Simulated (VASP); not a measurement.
# ZnSn6O16 (a cell with a defect) in VASP: settings compared, part 2 of 2

VASP 6.6.1. Earlier steps stand in the parts before.

## 3. Single point, PBE

INCAR

```
ALGO     = Normal         # electronic algorithm
EDIFF    = 1E-6           # SCF threshold, eV
ENCUT    = 520            # plane-wave cutoff, eV
GGA      = PE             # functional
GGA_COMPAT= F            
ISIF     = 2              # what is computed and relaxed
ISMEAR   = -1             # smearing method
LASPH    = T              # aspherical terms in the spheres
LCHARG   = F              # write CHGCAR
LREAL    = F              # projectors in reciprocal space
LWAVE    = F              # write WAVECAR
NBANDS   = 113            # bands
NELECT   = 196.0        
NELM     = 120            # most SCF steps
PREC     = Accurate       # precision mode
SIGMA    = 0.01           # smearing width, eV
```

KPOINTS

```
Automatic mesh
0
Gamma
  1 1 1
  0.25 0.25 0.25
```

POSCAR

```
ZnSn6O16
1.0
    4.8274600300      4.8274600300      0.0000000000
   -4.8274600300      4.8274600300      0.0000000000
    0.0000000000      0.0000000000      6.4759066800
Sn Zn O
6 1 16
Direct
   -0.0006779963      0.4991734753      0.2470812319
    0.5028896117     -0.0007953458      0.2543490945
    0.0015849950     -0.0007624092     -0.0007168108
    0.0038313109      0.4991420923      0.7514898284
    0.5002675289     -0.0007396229      0.7440622971
    0.0015843736     -0.0008487900      0.4993010492
    0.5015809525      0.4992269195      0.4992928650
    0.0054677822      0.8094328023      0.2479292984
    0.5138111936      0.2910306851      0.2769159731
   -0.0048658093      0.1888457894      0.2473601117
    0.4993230363      0.7075132635      0.2762884162
    0.3051720762      0.0036074871      0.0001087106
    0.8135432454      0.5063916604     -0.0016972141
    0.1896014663      0.4917719640      0.0002757915
    0.6979900360     -0.0051246411     -0.0017007657
    0.0080292741      0.8094998148      0.7512938713
    0.5038071750      0.2909892555      0.7222492897
   -0.0022867098      0.1889262665      0.7505784503
    0.4894169989      0.7074167324      0.7215988789
    0.2947536574      0.0074667630      0.4968657146
    0.8141561972      0.5043464855      0.5012864083
    0.1890134759      0.4940724491      0.4972843432
    0.7084090761     -0.0089559519      0.5015771784
```

Potentials or basis: VASP PAW PBE potentials, release 64 (Sn_d, Zn, O).

The run is started by

```console
$ cat potpaw_PBE.64/Sn_d/POTCAR potpaw_PBE.64/Zn/POTCAR potpaw_PBE.64/O/POTCAR > POTCAR
$ mpirun -np 1 vasp_std > vasp.out
```

OUTCAR:

```text
EDIFF = 1E-6
   ENCUT = 520
   GGA = PE
   ISIF = 2
   ISMEAR = -1
   LASPH = T
   LREAL = F
   NELECT = 196.0
   NELM = 120
   PREC = Accurate

 ion  position               nearest neighbor table
   1  0.999  0.499  0.247-  13 2.05  14 2.06  22 2.07  21 2.08   8 2.12  10 2.12   4 3.21   4 3.27

   2  0.503  0.999  0.254-  11 2.00   9 2.00  20 2.12  15 2.13  12 2.13  23 2.13   5 3.17   5 3.30
                             6 3.76
   3  0.002  0.999  0.999-  10 2.06  16 2.06  18 2.07   8 2.07  12 2.07  15 2.07   6 3.24   6 3.24

[... 695 lines left out ...]
  Total       47.2798599     48.1590190     42.1504721      1.6140801      0.2140712      0.1064367
  in kB      250.9682676    255.6349697    223.7407426      8.5677683      1.1363206      0.5649811
  external PRESSURE =     243.4479933 kB  Pullay stress =       0.0000000 kB

 VOLUME and BASIS-vectors are now :
 -----------------------------------------------------------------------------
  energy-cutoff  :      520.00
  volume of cell :      301.83
      direct lattice vectors                 reciprocal lattice vectors
     4.827460030  4.827460030  0.000000000     0.103574136  0.103574136  0.000000000
    -4.827460030  4.827460030  0.000000000    -0.103574136  0.103574136  0.000000000
     0.000000000  0.000000000  6.475906680     0.000000000  0.000000000  0.154418532

 POSITION                                       TOTAL-FORCE (eV/Angst)
 -----------------------------------------------------------------------------------
      2.41445      7.23393      1.60008         0.010079      0.003676     -0.014666
     -2.39594      7.25130      1.64714        -0.009662      0.025203     -0.009569
     -4.81613      4.83143      6.47126         0.000242     -0.001736      0.001527
     -2.39109      2.42808      4.86658        -0.012325     -0.000070      0.015066
     -2.40887      7.23891      4.81848         0.009060     -0.024057      0.009576
     -4.81571      4.83101      3.23343         0.000743     -0.002068     -0.002168
[... 15 lines left out ...]
     -1.47266      3.29757      3.22037         0.028125      0.023908      0.017385
     -1.36441      8.20404      3.24817        -0.031193      0.034944     -0.022555
 -----------------------------------------------------------------------------------
    total drift:                               -0.002796     -0.000723      0.000161

  FREE ENERGIE OF THE ION-ELECTRON SYSTEM (eV)
  ---------------------------------------------------
  free  energy   TOTEN  =      -111.1414888466 eV

  energy  without entropy=     -111.1267854149  energy(sigma->0) =     -111.13413713
```

stdout:

```text
POSCAR found type information on POSCAR SnZnO
 POSCAR found :  3 types and      23 ions
 scaLAPACK will be used
 -----------------------------------------------------------------------------
|                                                                             |
|                                                                             |
|     You have a (more or less) 'large supercell' and for larger cells it     |
|     might be more efficient to use real-space projection operators.         |
|     Therefore, try LREAL= Auto in the INCAR file.                           |
|     Mind: For very accurate calculation, you might also keep the            |
|     reciprocal projection scheme (i.e. LREAL=.FALSE.).                      |
|                                                                             |
 -----------------------------------------------------------------------------

 LDA part: xc-table for (Slater+PW92), standard interpolation
 POSCAR, INCAR and KPOINTS ok, starting setup
 FFT: planning ... GRIDC
 FFT: planning ... GRID_SOFT
 FFT: planning ... GRID
 WAVECAR not read
 entering main loop
 the old and the new charge density differ
 old charge density:   192.00000 new  196.00000
    0.348E+01
```

It took 4.4 min on 1 thread of Intel Xeon Platinum 8559C (Emerald Rapids), shared host; peak memory 0.39 GiB.

Results:

```
Free energy   : -111.1415 eV
Largest force : 0.091 eV/Å
```

Forces in eV/Å, atoms in the order of the input:
```
Sn   0.010  0.004 -0.015
Sn  -0.010  0.025 -0.010
Sn   0.000 -0.002  0.002
Sn  -0.012  0.000  0.015
Sn   0.009 -0.024  0.010
Sn   0.001 -0.002 -0.002
Zn  -0.001  0.000 -0.002
O    0.020 -0.025 -0.019
O   -0.006 -0.027 -0.048
O   -0.015  0.030  0.031
O   -0.013 -0.042 -0.037
O    0.016 -0.004  0.024
O   -0.031 -0.076 -0.037
O    0.030  0.078  0.037
O   -0.014  0.004 -0.020
O    0.015 -0.030 -0.034
O    0.016  0.039  0.037
O   -0.020  0.024  0.019
O    0.004  0.028  0.050
O    0.033 -0.036  0.024
O   -0.028 -0.024 -0.018
O    0.028  0.024  0.017
O   -0.031  0.035 -0.023
```

Levels at points of the mesh, in eV from the Fermi level:
```
           k point  band 94  band 95  band 96  band 97  band 98  band 99  band 100  band 101  band 102  band 103
(0.25, 0.25, 0.25)    -0.43    -0.37    -0.32    -0.10    -0.02     0.02      2.57      4.13      4.31      4.50
```

Caveat: the cell carries a net charge on a neutralising background, which shifts energy and pressure; the cell is charged against a uniform background, so pressure and absolute levels hang on convention; spin-orbit coupling is left out, which moves the levels of the heavy elements.

## 4. Single point, LDA

INCAR

```
PREC = Accurate
ENCUT = 520
EDIFF = 1E-6
ISMEAR = -1
SIGMA = 0.01
LREAL = F
LASPH = T
NELM = 120
ALGO = Normal
ISIF = 2
LWAVE = F
LCHARG = T
GGA = CA
LELF = T
LVHAR = T
NBANDS = 113
NELECT = 196.0
GGA_COMPAT = F
```

KPOINTS is that of step 3.

POSCAR

```
ZnSn6O16
1.0
    4.8274600300      4.8274600300      0.0000000000
   -4.8274600300      4.8274600300      0.0000000000
    0.0000000000      0.0000000000      6.4759066800
Sn Zn O
6 1 16
Direct
    0.0025274200      0.4996985900      0.2516369400
    0.4991940800     -0.0009048800      0.2443574200
    0.0004739300     -0.0003236000     -0.0004959300
   -0.0016319600      0.4998346200      0.7472516700
    0.5017606500     -0.0002180500      0.7546294200
    0.0004734000     -0.0003186900      0.4995180500
    0.5004607500      0.4992842100     -0.0006509100
    0.0069072400      0.8100645400      0.2514111100
    0.5020958800      0.2905773400      0.2222591300
   -0.0034585300      0.1894435700      0.2509087400
    0.4896911600      0.7071361800      0.2217999800
    0.2936519300      0.0064729400     -0.0026975900
    0.8131007100      0.5046835700      0.0012161200
    0.1879030400      0.4950927100     -0.0023007500
    0.7072480500     -0.0077320700      0.0016684600
    0.0044540500      0.8100208600      0.7481146900
    0.5112673700      0.2916962500      0.7765905100
   -0.0059072800      0.1894274300      0.7476330000
    0.4987895200      0.7082455500      0.7768359400
    0.3040772800      0.0035724500      0.5003950500
    0.8124539100      0.5071476300      0.4985042600
    0.1884507000      0.4925766700      0.5003452100
    0.6968752600     -0.0051031700      0.4985540600
```

Potentials or basis: VASP PAW LDA potentials, release 64 (Sn_d, Zn, O).

The run is started by

```console
$ cat potpaw_LDA.64/Sn_d/POTCAR potpaw_LDA.64/Zn/POTCAR potpaw_LDA.64/O/POTCAR > POTCAR
$ mpirun -np 1 vasp_std > vasp.out
```

Wall time 4.6 min (1 thread of Intel Xeon Platinum 8559C (Emerald Rapids), shared host); peak memory 0.35 GiB.

It converged, with:

* Free energy: -129.5516 eV
* Largest force: 0.431 eV/Å

Forces on the atoms (eV/Å):
```
Sn  -0.016  0.000  0.028
Sn   0.021 -0.037 -0.028
Sn  -0.002 -0.003  0.003
Sn   0.018  0.008 -0.028
Sn  -0.019  0.029  0.025
Sn   0.001 -0.001 -0.001
Zn  -0.001  0.001  0.002
O   -0.096  0.045 -0.025
O    0.117 -0.076 -0.232
O    0.089 -0.052  0.015
O   -0.119  0.166 -0.216
O    0.053 -0.018  0.025
O    0.089  0.062 -0.019
O   -0.083 -0.079  0.016
O   -0.055  0.033 -0.026
O   -0.091  0.050 -0.017
O    0.118 -0.164  0.231
O    0.096 -0.049  0.018
O   -0.117  0.079  0.224
O    0.051  0.011  0.010
O    0.330  0.276 -0.021
O   -0.326 -0.281  0.026
O   -0.058 -0.002 -0.009
```

Levels at points of the mesh, in eV from the Fermi level:
| k point | band 95 | band 96 | band 97 | band 98 | band 99 | band 100 | band 101 | band 102 |
| --- | --- | --- | --- | --- | --- | --- | --- | --- |
| (0.25, 0.25, 0.25) | -0.36 | -0.32 | -0.09 | -0.02 | 0.02 | 2.49 | 4.01 | 4.19 |

Caveat: the cell carries a net charge on a neutralising background, which shifts energy and pressure; the cell is charged against a uniform background, so pressure and absolute levels hang on convention; spin-orbit coupling is left out, which moves the levels of the heavy elements.

## 5. Single point, LDA

INCAR

```
SYSTEM = ZnSn6O16
PREC = Accurate ; ENCUT = 520
EDIFF = 1E-6 ; ISMEAR = -1
SIGMA = 0.01 ; LREAL = .FALSE.
LASPH = .TRUE. ; NELM = 120
ALGO = Normal ; ISIF = 2
LWAVE = .FALSE. ; LCHARG = .FALSE.
GGA = CA ; NBANDS = 113
NELECT = 196.0 ; GGA_COMPAT = .FALSE.
```

KPOINTS is that of step 4.

POSCAR

```
ZnSn6O16
1.0
    4.8274600300      4.8274600300      0.0000000000
   -4.8274600300      4.8274600300      0.0000000000
    0.0000000000      0.0000000000      6.4759066800
Sn Zn O
6 1 16
Direct
   -0.0006779600      0.4991734600      0.2470812600
    0.5028896400     -0.0007953100      0.2543490900
    0.0015850100     -0.0007624500     -0.0007168200
    0.0038313300      0.4991420300      0.7514898700
    0.5002674500     -0.0007396000      0.7440622500
    0.0015844500     -0.0008488000      0.4993010500
    0.5015810000      0.4992269700      0.4992929300
    0.0054677900      0.8094327400      0.2479292900
    0.5138112100      0.2910306200      0.2769159900
   -0.0048658300      0.1888457800      0.2473601000
    0.4993230700      0.7075132400      0.2762883800
    0.3051721500      0.0036075100      0.0001086500
    0.8135432500      0.5063915900     -0.0016972300
    0.1896015000      0.4917719200      0.0002758500
    0.6979900600     -0.0051246100     -0.0017007500
    0.0080292600      0.8094998200      0.7512939100
    0.5038071600      0.2909892800      0.7222493200
   -0.0022866900      0.1889262900      0.7505784000
    0.4894169600      0.7074167900      0.7215989200
    0.2947536700      0.0074667100      0.4968657700
    0.8141561400      0.5043464900      0.5012864700
    0.1890135300      0.4940724400      0.4972843100
    0.7084091000     -0.0089559600      0.5015771200
```

The run is started by

```console
$ cat potpaw_LDA.64/Sn_d/POTCAR potpaw_LDA.64/Zn/POTCAR potpaw_LDA.64/O/POTCAR > POTCAR
$ mpirun -np 1 vasp_std > vasp.out
```

Wall time 4.6 min (1 thread of Intel Xeon Platinum 8559C (Emerald Rapids), shared host); peak memory 0.34 GiB.

It converged, with:

```
Free energy   : -129.5496 eV
Largest force : 0.434 eV/Å
```

Forces in eV/Å, atoms in the order of the input:
```
Sn   0.013  0.006 -0.027
Sn  -0.007  0.025  0.027
Sn   0.000 -0.002  0.001
Sn  -0.015 -0.003  0.027
Sn   0.007 -0.024 -0.027
Sn   0.000 -0.002 -0.002
Zn  -0.001  0.000 -0.002
O   -0.088  0.058 -0.022
O    0.107 -0.162  0.221
O    0.094 -0.052  0.026
O   -0.132  0.094  0.233
O    0.054  0.012  0.018
O    0.331  0.280 -0.025
O   -0.332 -0.278  0.024
O   -0.052 -0.013 -0.014
O   -0.093  0.052 -0.029
O    0.135 -0.096 -0.233
O    0.088 -0.058  0.021
O   -0.109  0.164 -0.220
O    0.070 -0.033  0.029
O    0.090  0.074 -0.027
O   -0.090 -0.074  0.027
O   -0.068  0.032 -0.026
```

Levels at points of the mesh, in eV from the Fermi level:
| k point | band 96 | band 97 | band 98 | band 99 | band 100 | band 101 |
| --- | --- | --- | --- | --- | --- | --- |
| (0.25, 0.25, 0.25) | -0.32 | -0.09 | -0.02 | 0.02 | 2.49 | 4.01 |

Caveat: the cell carries a net charge on a neutralising background, which shifts energy and pressure; the cell is charged against a uniform background, so pressure and absolute levels hang on convention; spin-orbit coupling is left out, which moves the levels of the heavy elements.

## 6. Single point, r2SCAN

POSCAR

```
ZnSn6O16
1.0
    4.8274600300      4.8274600300      0.0000000000
   -4.8274600300      4.8274600300      0.0000000000
    0.0000000000      0.0000000000      6.4759066800
Sn Zn O
6 1 16
Direct
    0.0025274200      0.4996985900      0.2516369400
    0.4991940800     -0.0009048800      0.2443574200
    0.0004739300     -0.0003236000     -0.0004959300
   -0.0016319600      0.4998346200      0.7472516700
    0.5017606500     -0.0002180500      0.7546294200
    0.0004734000     -0.0003186900      0.4995180500
    0.5004607500      0.4992842100     -0.0006509100
    0.0069072400      0.8100645400      0.2514111100
    0.5020958800      0.2905773400      0.2222591300
   -0.0034585300      0.1894435700      0.2509087400
    0.4896911600      0.7071361800      0.2217999800
    0.2936519300      0.0064729400     -0.0026975900
    0.8131007100      0.5046835700      0.0012161200
    0.1879030400      0.4950927100     -0.0023007500
    0.7072480500     -0.0077320700      0.0016684600
    0.0044540500      0.8100208600      0.7481146900
    0.5112673700      0.2916962500      0.7765905100
   -0.0059072800      0.1894274300      0.7476330000
    0.4987895200      0.7082455500      0.7768359400
    0.3040772800      0.0035724500      0.5003950500
    0.8124539100      0.5071476300      0.4985042600
    0.1884507000      0.4925766700      0.5003452100
    0.6968752600     -0.0051031700      0.4985540600
```

INCAR.step1

```
PREC = Accurate
ENCUT = 580
ISMEAR = -1
SIGMA = 0.01
LREAL = False
LASPH = True
NELM = 120
NBANDS = 113
NELECT = 196.0
GGA = PE
ALGO = Normal
EDIFF = 1E-5
LWAVE = True
LCHARG = False
GGA_COMPAT = False
```

INCAR.step2

```
PREC = Accurate
ENCUT = 580
EDIFF = 1E-6
ISMEAR = -1
SIGMA = 0.01
LREAL = False
LASPH = True
NELM = 120
ALGO = Normal
ISIF = 2
LWAVE = False
LCHARG = False
METAGGA = R2SCAN
LMIXTAU = True
NBANDS = 113
NELECT = 196.0
ISTART = 1
GGA_COMPAT = False
```

KPOINTS is that of step 5.

Potentials or basis: VASP PAW PBE potentials, release 64 (Sn_d, Zn, O).

The run is started by

```console
$ cat potpaw_PBE.64/Sn_d/POTCAR potpaw_PBE.64/Zn/POTCAR potpaw_PBE.64/O/POTCAR > POTCAR
$ cp INCAR.step1 INCAR
$ mpirun -np 1 vasp_std > vasp.out
$ cp INCAR.step2 INCAR
$ mpirun -np 1 vasp_std > vasp.out
```

Run time: 14 min. Hardware: 1 thread of Intel Xeon Platinum 8559C (Emerald Rapids), shared host; peak memory 0.49 GiB.

Results (log left out):

| Item | Value |
| --- | --- |
| Free energy | -265.2522 eV |
| Largest force | 0.373 eV/Å |

Forces on the atoms (eV/Å):
```
Sn  -0.019 -0.005  0.040
Sn   0.027 -0.035 -0.029
Sn  -0.004 -0.004  0.003
Sn   0.025  0.012 -0.039
Sn  -0.026  0.026  0.028
Sn   0.001 -0.001 -0.001
Zn  -0.011  0.002 -0.003
O   -0.071  0.025 -0.033
O    0.125 -0.075 -0.168
O    0.066 -0.033  0.010
O   -0.121  0.183 -0.150
O    0.059 -0.018  0.021
O    0.151  0.126 -0.013
O   -0.144 -0.145  0.009
O   -0.063  0.035 -0.022
O   -0.066  0.031 -0.011
O    0.123 -0.181  0.165
O    0.073 -0.029  0.026
O   -0.123  0.079  0.160
O    0.031 -0.010  0.013
O    0.301  0.218 -0.027
O   -0.296 -0.222  0.033
O   -0.038  0.021 -0.012
```

Levels at points of the mesh, in eV from the Fermi level:
```
           k point  band 95  band 96  band 97  band 98  band 99  band 100  band 101  band 102
(0.25, 0.25, 0.25)    -0.47    -0.38    -0.17    -0.02     0.03      3.06      4.70      4.91
```

Caveat: the cell carries a net charge on a neutralising background, which shifts energy and pressure; the cell is charged against a uniform background, so pressure and absolute levels hang on convention; the PAW data sets were made with another functional, which shifts forces and pressure a little; spin-orbit coupling is left out, which moves the levels of the heavy elements.
